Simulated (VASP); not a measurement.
Write the native input for VASP 6.6.1 that does the following.

```yaml
Task: single point
Functional: LDA
Potentials_or_basis: VASP PAW LDA potentials, release 64 (Si, O)
Cutoff: 520 eV
k_mesh: 6 × 6 × 6
Occupations: gaussian, width 0.02 eV
Spin: no spin polarisation
Dipole_correction: no
Further_INCAR_settings: ALGO = Normal; EDIFF = 1e-06; NBANDS = 44
```

The structure of SiO2 lies in POSCAR:

```
SiO2
1.0
    0.0000000000      4.6987277972      7.3418642003
    2.3472040734      0.0000000000      7.3418642003
    2.3472040734      4.7640230693      0.1020252804
Si O
4 8
Direct
    0.5647528606      0.5628529984      0.9375788494
    0.3160747243      0.3095793002      0.6816951869
    0.6852471394      0.6871470016      0.3124211506
    0.9339252757      0.9404206998      0.5683048131
    0.6250000000      0.1250000000      0.6250000000
    0.6250000000      0.6250000000      0.1250000000
    0.6250000000      0.6250000000      0.6250000000
    0.1250000000      0.6250000000      0.6250000000
    0.1816794177      0.8214697065      0.1904166143
    0.8108257917      0.1877485474      0.8179739101
    0.4391742083      0.0622514526      0.4320260899
    0.0683205823      0.4285302935      0.0595833857
```

This cell differs from its parent crystal: shear of c along a, cell held: +3.0 %, then relaxed in part.

One way to write it, as run:

INCAR

```
SYSTEM = SiO2
PREC = Accurate
ENCUT = 520
EDIFF = 1E-6
ISMEAR = 0
SIGMA = 0.02
LREAL = .False.
LASPH = .True.
NELM = 60
ALGO = Normal
ISIF = 2
LWAVE = .False.
LCHARG = .False.
GGA = CA
NBANDS = 44
```

KPOINTS

```
Automatic mesh
0
Gamma
  6 6 6
  0 0 0
```

Potentials or basis: VASP PAW LDA potentials, release 64 (Si, O).

Run with:

```sh
$ cat potpaw_LDA.64/Si/POTCAR potpaw_LDA.64/O/POTCAR > POTCAR
$ mpirun -np 1 vasp_std > vasp.out
```

It gave:

```yaml
Pressure: 0.6 GPa
Largest_force: 0.043 eV/Å
Band_gap_on_the_k_mesh: 5.58 eV
```

Caveat: the cell differs from its parent crystal (shear of c along a, cell held: +3.0 %, then relaxed in part).

Wall time 31 min on 1 thread of Oxide Virtual Turin-like Processor (shared host), peak memory 0.65 GiB.
